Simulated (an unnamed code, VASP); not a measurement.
**Ti4W in VASP and in the unnamed code**

File INCAR:

```
SYSTEM = Ti4W
PREC = Accurate
ENCUT = 550
EDIFF = 1E-6
ISMEAR = 0
SIGMA = 0.1
LREAL = .False.
LASPH = .True.
NELM = 300
ALGO = All
ISIF = 2
LWAVE = .False.
LCHARG = .False.
GGA = PE
NBANDS = 39
GGA_COMPAT = .False.
ISEARCH = 1
KPAR = 4
```

Contents of KPOINTS:

```
regular mesh
0
Gamma
  4 4 4
  0 0 0
```

Contents of POSCAR:

```
Ti4W
1.0
    2.2216851300     -3.7149333000      0.0000000000
    2.2216851300      3.7149333000      0.0000000000
    0.0000000000      0.0000000000      4.4673322500
Ti W
4 1
Direct
    0.2653695500      0.7346304500      0.5000000000
    0.7346304500      0.2653695500      0.5000000000
    0.0000000000      0.0000000000      0.5000000000
    0.0000000000      0.0000000000      0.0000000000
    0.5000000000      0.5000000000      0.0000000000
```

Input for the unnamed code:

```yaml
crystal:
  lattice:
    - [2.22168513, -3.7149333, 0.0]
    - [2.22168513, 3.7149333, 0.0]
    - [0.0, 0.0, 4.46733225]
  atoms:
    - { symbol: Ti, position: [0.26536955, 0.73463045, 0.5] }
    - { symbol: Ti, position: [0.73463045, 0.26536955, 0.5] }
    - { symbol: Ti, position: [0.0, 0.0, 0.5] }
    - { symbol: Ti, position: [0.0, 0.0, 0.0] }
    - { symbol: W, position: [0.5, 0.5, 0.0] }
basis:
  ecutwfc: 420
kpoints:
  mp_grid: { grid: [4, 4, 4] }
hamiltonian:
  xc: pbe
scf:
  occupations: { method: gaussian, width: 0.1 }
  lower_state_search: "off"
output:
  forces: true
  stress: true
  eigenvalues: true
```

Alike in both runs: task single point; functional PBE; k mesh 4 × 4 × 4; occupations gaussian, width 0.1 eV; no spin polarisation.

|  | VASP | unnamed code |
| --- | --- | --- |
| version | VASP 6.6.1 | unnamed code |
| potentials or method | VASP PAW PBE potentials, release 64 (Ti_sv, W_sv) | scalar-relativistic, plane waves, PAW |
| plane-wave cutoff (eV) | 550 | 420 |
| valence electrons in the cell | 62 | 62 |

The unnamed code gave:

| Quantity | Value |
| --- | --- |
| gap on the k mesh at the Fermi level (eV) | none |
| rms of the force components (eV/Å) | 1.594 |

Task: Estimate VASP's values.

Result: gap on the k mesh at the Fermi level (eV): none; rms of the force components (eV/Å): 1.827.

Atom by atom the forces differ by 0.233 eV/Å (rms over components). A gap of «none» marks a metal or a gap that the smearing closes.

The k mesh is coarse, so the values compare programs but aren't converged. Neither program's run includes spin-orbit coupling.

Cost of the runs:

- unnamed code: 3.8 s of wall time on 1 thread of an Arm Neoverse V1, started by `dft run input.yaml --threads 1 --pin off --max-ram 2560MiB --backend cpu --events-out ev --progress --plain --runs-dir out`.

Each run was timed once on a host shared with other jobs, which can slow it. A run may also have computed things that aren't shown. The unnamed code was a development build.
